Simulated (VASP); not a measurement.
Here is a VASP 6.6.1 calculation.

The input INCAR:

```
SYSTEM = ZnS
PREC     = Accurate       ! precision mode
ENCUT    = 500            ! plane-wave cutoff, eV
EDIFF    = 1E-6           ! SCF threshold, eV
ISMEAR   = 0              ! smearing method
SIGMA    = 0.02           ! smearing width, eV
LREAL    = .False.        ! projectors in reciprocal space
LASPH    = .True.         ! aspherical terms in the spheres
NELM     = 120            ! most SCF steps
ALGO     = Normal         ! electronic algorithm
ISIF     = 2              ! what is computed and relaxed
LWAVE    = .False.        ! write WAVECAR
LCHARG   = .False.        ! write CHGCAR
GGA      = CA             ! functional
NBANDS   = 16             ! bands
GGA_COMPAT= .False.
```

The input KPOINTS:

```
regular mesh
0
Gamma
  8 8 8
  0 0 0
```

File POSCAR:

```
ZnS
1.0
    0.0000000000      2.6482108251      2.6482108251
    2.6482108251      0.0000000000      2.6482108251
    2.6482108251      2.6482108251      0.0000000000
Zn S
1 1
Direct
    0.0000000000      0.0000000000      0.0000000000
    0.7500000000      0.7500000000      0.7500000000
```

Potentials or basis: VASP PAW LDA potentials, release 64 (Zn, S).

Launch:

```console
$ cat potpaw_LDA.64/Zn/POTCAR potpaw_LDA.64/S/POTCAR > POTCAR
$ mpirun -np 1 vasp_std > vasp.out
```

**Question.** Estimate the pressure.

**Answer.** 0.2 GPa.

**Question.** Estimate the band gap on the k mesh.

**Answer.** 2.16 eV.

Run time: the LDA single point behind this (2 atoms in its input) took 9.5 s of wall time on one MPI rank of Intel Xeon 8481C. The host was shared, so the time is rough.
